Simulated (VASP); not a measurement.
# Pb (Fm-3m) in VASP: further runs

The runs below take Pb through single point, with PBE.

All numbers are computed with VASP 6.6.1; they aren't measurements. Logs are shortened: lines on timing, memory, paths and dates and some standing lists are left out, and cuts for length are marked.

## (1) The cell of the first run

The structure is cubic, space group Fm-3m (No. 225). Conventional cell: a = 4.950 Å, b = 4.950 Å, c = 4.950 Å, α = 90.00°, β = 90.00°, γ = 90.00°. Pb (site symmetry m-3m) has 12 Pb at 3.50 Å within 4.6 Å.

## (2) Single point, PBE

Input file INCAR:

```
SYSTEM = Pb
PREC = Accurate ; ENCUT = 500
EDIFF = 1E-6 ; ISMEAR = 0
SIGMA = 0.05 ; LREAL = .False.
LASPH = .True. ; NELM = 120
ALGO = Normal ; ISIF = 2
LWAVE = .False. ; LCHARG = .True.
GGA = PE ; LELF = .True.
LVHAR = .True. ; NBANDS = 13
GGA_COMPAT = .False.
```

Input file KPOINTS:

```
regular mesh
0
Gamma
  8 8 8
  0 0 0
```

Input file POSCAR:

```
Pb
1.0
    0.0000000000      2.4750200000      2.4750200000
    2.4750200000      0.0000000000      2.4750200000
    2.4750200000      2.4750200000      0.0000000000
Pb
1
Direct
    0.0000000000      0.0000000000      0.0000000000
```

Potentials or basis: VASP PAW PBE potentials, release 64 (Pb_d).

Run with:

```sh
$ cat potpaw_PBE.64/Pb_d/POTCAR > POTCAR
$ mpirun -np 1 vasp_std > vasp.out
```

OUTCAR:

```text
SYSTEM = Pb
   PREC = Accurate
   ENCUT = 500
   EDIFF = 1E-6
   ISMEAR = 0
   LREAL = .False.
   LASPH = .True.
   NELM = 120
   ISIF = 2
   GGA = PE

 ion  position               nearest neighbor table
   1  0.000  0.000  0.000-

  LATTYP: Found a face centered cubic cell.
 ALAT       =     4.9500400000

  Lattice vectors:

 A1 = (   0.0000000000,   2.4750200000,   2.4750200000)
 A2 = (   2.4750200000,   0.0000000000,   2.4750200000)
 A3 = (   2.4750200000,   2.4750200000,   0.0000000000)

Analysis of symmetry for initial positions (statically):
=====================================================================
 Subroutine PRICEL returns:
 Original cell was already a primitive cell.

 Routine SETGRP: Setting up the symmetry group for a
 face centered cubic supercell.

 Subroutine GETGRP returns: Found 48 space group operations
 (whereof 48 operations were pure point group operations)
 out of a pool of 48 trial point group operations.

The static configuration has the point symmetry O_h .

Analysis of symmetry for dynamics (positions and initial velocities):
=====================================================================
 Subroutine PRICEL returns:
 Original cell was already a primitive cell.

 Routine SETGRP: Setting up the symmetry group for a
 face centered cubic supercell.

 Subroutine GETGRP returns: Found 48 space group operations
 (whereof 48 operations were pure point group operations)
 out of a pool of 48 trial point group operations.

The dynamic configuration has the point symmetry O_h .

 Subroutine INISYM returns: Found 48 space group operations
 (whereof 48 operations are pure point group operations),
 and found     1 'primitive' translations

----------------------------------------------------------------------------------------

                                     Primitive cell

  volume of cell :      30.3226

  direct lattice vectors                    reciprocal lattice vectors
     0.000000000  2.475020000  2.475020000    -0.202018570  0.202018570  0.202018570
     2.475020000  0.000000000  2.475020000     0.202018570 -0.202018570  0.202018570
     2.475020000  2.475020000  0.000000000     0.202018570  0.202018570 -0.202018570

  length of vectors
     3.500206851  3.500206851  3.500206851     0.349906427  0.349906427  0.349906427

  position of ions in fractional coordinates (direct lattice)
     0.000000000  0.000000000  0.000000000

  ion indices of the primitive-cell ions
   primitive index   ion index
                 1           1

----------------------------------------------------------------------------------------

 KPOINTS: regular mesh

Automatic generation of k-mesh.
 Grid dimensions read from file:
 generate k-points for:    8    8    8

 Generating k-lattice:

  Cartesian coordinates                     Fractional coordinates (reciprocal lattice)
    -0.025252321  0.025252321  0.025252321     0.125000000  0.000000000  0.000000000
     0.025252321 -0.025252321  0.025252321     0.000000000  0.125000000  0.000000000
     0.025252321  0.025252321 -0.025252321     0.000000000  0.000000000  0.125000000

  Length of vectors
     0.043738303  0.043738303  0.043738303

  Shift w.r.t. Gamma in fractional coordinates (k-lattice)
     0.000000000  0.000000000  0.000000000

 Subroutine IBZKPT returns following result:
 ===========================================

 Found     29 irreducible k-points:

 Following reciprocal coordinates:
            Coordinates               Weight
  0.000000  0.000000  0.000000      1.000000
  0.125000  0.000000  0.000000      8.000000
  0.250000  0.000000  0.000000      8.000000
  0.375000  0.000000  0.000000      8.000000
  0.500000  0.000000  0.000000      4.000000
  0.125000  0.125000  0.000000      6.000000
[... 16 lines left out ...]
  0.500000  0.250000  0.125000     48.000000
 -0.375000  0.250000  0.125000     24.000000
 [... further k-points ...]
   k-points           NKPTS =     29   k-points in BZ     NKDIM =     29   number of bands    NBANDS=     13
   number of dos      NEDOS =    301   number of ions     NIONS =      1
   total plane-waves  NPLWV =  21952
   dimension x,y,z NGX =    28 NGY =   28 NGZ =   28
   dimension x,y,z NGXF=    56 NGYF=   56 NGZF=   56
   ions per type =               1
   NGX,Y,Z   is equivalent  to a cutoff of  13.30, 13.30, 13.30 a.u.
   NGXF,Y,Z  is equivalent  to a cutoff of  26.60, 26.60, 26.60 a.u.
 SYSTEM =  Pb
   PREC   = accura    normal or accurate (medium, high low for compatibility)
   ISTART =      0    job   : 0-new  1-cont  2-samecut
   ICHARG =      2    charge: 1-file 2-atom 10-const
   ISPIN  =      1    spin polarized calculation?
   LNONCOLLINEAR =      F non collinear calculations
   LSORBIT =      F    spin-orbit coupling
   LASPH  =      T    aspherical Exc in radial PAW
   ENCUT  =  500.0 eV  36.75 Ry    6.06 a.u.   6.38  6.38  6.38*2*pi/ulx,y,z
   NELM   =    120;   NELMIN=  2; NELMDL= -5     # of ELM steps
   EDIFF  = 0.1E-05   stopping-criterion for ELM
   LREAL  =      F    real-space projection
   EDIFFG = 0.1E-04   stopping-criterion for IOM
   NSW    =      0    number of steps for IOM
   IBRION =     -1    ionic relax: 0-MD 1-quasi-New 2-CG
   NFREE  =      0    steps in history (QN), initial steepest desc. (CG)
   ISIF   =      2    stress and relaxation
   ISYM   =      2    0-nonsym 1-usesym 2-fastsym
   POTIM  = 0.5000    time-step for ionic-motion
   TEBEG  =    0.0;   TEEND  =   0.0 temperature during run
   PSTRESS=    0.0 pullay stress
   NELECT =      14.0000    total number of electrons
   NUPDOWN=      -1.0000    fix difference up-down
   EMIN   =  10.00;   EMAX   =-10.00  energy-range for DOS
   EFERMI =   0.00;   METHOD = LEGACY
   ISMEAR =     0;   SIGMA  =   0.05  broadening in eV -4-tet -1-fermi 0-gaus
   EFERMI_NEDOS =   21; number of points for ismear=-14 and -15
   IALGO  =     38    algorithm
   IMIX   =      4    mixing-type and parameters
     AMIX     =   0.40;   BMIX     =  1.00
     AMIX_MAG =   1.60;   BMIX_MAG =  1.00
  volume/ion in A,a.u.               =      30.32       204.63
  Fermi-wavevector in a.u.,A,eV,Ry     =   1.265306  2.391081 21.782907  1.600999
  Thomas-Fermi vector in A             =   2.398566
   LORBIT       =      0    0 simple, 1 ext, 2 COOP (PROOUT), +10 PAW based schemes
   GGA     = PE    functional components
   LHFCALC =     F    Hartree Fock is set to
   AEXX    =    0.0000 exact exchange contribution
   IVDW    =     0    specifies the selected vdW correction
   LEPSILON=     F    determine dielectric tensor
   LRPA    =     F    only Hartree local field effects (RPA)
 non-spin polarized calculation
 Gauss-broadening in eV      SIGMA  =   0.05
  energy-cutoff  :      500.00
  volume of cell :       30.32
 maximum number of plane-waves:       783
 NGX is ok and might be reduce to    28

 number of electron      13.9999999 magnetization

 Free energy of the ion-electron system (eV)
  ---------------------------------------------------
  ext. energy  EPLUGINS =         0.00000000
  ---------------------------------------------------
  free energy    TOTEN  =        -3.56692905 eV

  energy without entropy =       -3.56663375  energy(sigma->0) =       -3.56678140

 E-fermi :   7.1845     XC(G=0): -10.1831

 val. band max:        7.1232629486   @ k =   0.3750   0.2500   0.0000
 cond. band min:       7.3972545193   @ k =  -0.3750   0.2500   0.0000
 fundamental gap:      0.2739915707
 Fermi energy:         7.1844889322

 k-point     1 :       0.0000    0.0000    0.0000
  band No.  band energies     occupation
      1      -9.7831      2.00000
      2      -9.7831      2.00000
      3      -9.7831      2.00000
      4      -9.6433      2.00000
      5      -9.6433      2.00000
      6      -4.4698      2.00000
      7      14.7027      0.00000
      8      14.7027      0.00000
      9      14.7027      0.00000
     10      17.0461      0.00000
     11      18.6242      0.00000
     12      19.7688      0.00000
     13      19.7688      0.00000

 k-point     2 :       0.1250    0.0000    0.0000
  band No.  band energies     occupation
      1      -9.7841      2.00000
      2      -9.7633      2.00000
      3      -9.7633      2.00000
      4      -9.6428      2.00000
      5      -9.6428      2.00000
      6      -4.1687      2.00000
      7      11.9003      0.00000
      8      14.3547      0.00000
      9      14.3547      0.00000
     10      16.6003      0.00000
     11      19.7657      0.00000
     12      20.3830      0.00000
     13      20.3830      0.00000

 k-point     3 :       0.2500    0.0000    0.0000
  band No.  band energies     occupation
      1      -9.7914      2.00000
      2      -9.7477      2.00000
      3      -9.7477      2.00000
      4      -9.6079      2.00000
      5      -9.6079      2.00000
      6      -3.2709      2.00000
      7       8.0388      0.00000
      8      13.6655      0.00000
      9      13.6655      0.00000
     10      16.2618      0.00000
     11      18.7818      0.00000
     12      19.6365      0.00000
     13      19.6365      0.00000
[... 305 lines left out ...]
 k-point    23 :       0.5000    0.2500    0.1250
  band No.  band energies     occupation
      1      -9.7958      2.00000
      2      -9.7603      2.00000
      3      -9.6761      2.00000
      4      -9.5972      2.00000
      5      -9.5321      2.00000
      6      -1.1758      2.00000
      7       5.4391      2.00000
      8       8.7968      0.00000
      9      11.1214      0.00000
     10      16.1487      0.00000
     11      18.4280      0.00000
     12      19.8007      0.00000
     13      22.5599      0.00000

 k-point    24 :      -0.3750    0.2500    0.1250
  band No.  band energies     occupation
      1      -9.7864      2.00000
      2      -9.7668      2.00000
      3      -9.6612      2.00000
      4      -9.6023      2.00000
      5      -9.5158      2.00000
      6      -0.2594      2.00000
      7       3.9978      2.00000
      8       8.6894      0.00000
      9      10.5682      0.00000
     10      16.0468      0.00000
     11      18.2509      0.00000
     12      22.4464      0.00000
     13      22.9184      0.00000

 [... further k-points ...]

------------------------ aborting loop because EDIFF is reached ----------------------------------------

  FORCE on cell =-STRESS in cart. coord.  units (eV):
  Direction    XX          YY          ZZ          XY          YZ          ZX
  --------------------------------------------------------------------------------------
  -------------------------------------------------------------------------------------
  Total        0.4867144      0.4867144      0.4867144     -0.0000000      0.0000000     -0.0000000
  in kB       25.7169008     25.7169008     25.7169008     -0.0000000      0.0000000     -0.0000000
  external PRESSURE =      25.7169008 kB  Pullay stress =       0.0000000 kB

 VOLUME and BASIS-vectors are now :
 -----------------------------------------------------------------------------
  energy-cutoff  :      500.00
  volume of cell :       30.32
      direct lattice vectors                 reciprocal lattice vectors
     0.000000000  2.475020000  2.475020000    -0.202018570  0.202018570  0.202018570
     2.475020000  0.000000000  2.475020000     0.202018570 -0.202018570  0.202018570
     2.475020000  2.475020000  0.000000000     0.202018570  0.202018570 -0.202018570

 POSITION                                       TOTAL-FORCE (eV/Angst)
 -----------------------------------------------------------------------------------
      0.00000      0.00000      0.00000         0.000000      0.000000     -0.000000
 -----------------------------------------------------------------------------------
    total drift:                               -0.000000     -0.000000     -0.000000

  FREE ENERGIE OF THE ION-ELECTRON SYSTEM (eV)
  ---------------------------------------------------
  free  energy   TOTEN  =        -3.5669290508 eV

  energy  without entropy=       -3.5666337467  energy(sigma->0) =       -3.56678140
```

Run time: 12 s. Hardware: 1 thread of Intel Xeon 8481C, shared host; peak memory 0.15 GiB.

Results:

```yaml
Free_energy: -3.5669 eV
Pressure: 2.6 GPa
Band_gap_on_the_k_mesh: zero (bands 7 and 8 overlap by 8.79 eV)
```

Caveat: spin-orbit coupling is left out, which moves the levels of the heavy elements.

## (3) Single point, PBE (30.86 Å³/atom)

This run uses another cell than the first one, of 30.86 Å³/atom.

Input file INCAR:

```
SYSTEM = Pb
ALGO = Normal
EDIFF = 1E-6
ENCUT = 500
GGA = PE
GGA_COMPAT = .False.
ISIF = 2
ISMEAR = 0
LASPH = .True.
LCHARG = .True.
LELF = .True.
LREAL = .False.
LVHAR = .True.
LWAVE = .False.
NBANDS = 13
NELM = 120
PREC = Accurate
SIGMA = 0.05
```

Input file KPOINTS:

```
k-points
0
Gamma
  8 8 8
  0 0 0
```

Input file POSCAR:

```
Pb
1.0
    0.0000000000      2.4894319416      2.4894319416
    2.4894319416      0.0000000000      2.4894319416
    2.4894319416      2.4894319416      0.0000000000
Pb
1
Direct
    0.0000000000      0.0000000000      0.0000000000
```

Potentials or basis: VASP PAW PBE potentials, release 64 (Pb_d).

Run with:

```sh
$ cat potpaw_PBE.64/Pb_d/POTCAR > POTCAR
$ mpirun -np 1 vasp_std > vasp.out
```

Run time: 13 s. Hardware: 1 thread of Intel Xeon 8481C, shared host; peak memory 0.15 GiB.

Results (log left out):

* Free energy: -3.5742 eV
* Pressure: 1.7 GPa
* Band gap on the k mesh: zero (bands 7 and 8 overlap by 8.62 eV)

Levels at points of the mesh, in eV from the Fermi level:
```
           k point  band 4  band 5  band 6  band 7  band 8  band 9  band 10  band 11
(0.00, 0.00, 0.00)  -16.80  -16.80  -11.51    7.41    7.41    7.41     9.88    11.24
(0.50, 0.00, 0.00)  -16.67  -16.67   -7.99   -3.99    5.61    5.61     9.35     9.44
(0.50, 0.50, 0.00)  -16.64  -16.64   -6.62   -3.08    2.16    2.16     5.45     6.72
```

Caveat: spin-orbit coupling is left out, which moves the levels of the heavy elements.

The gap in the log of VASP goes by the Fermi energy; the results here count the filled bands.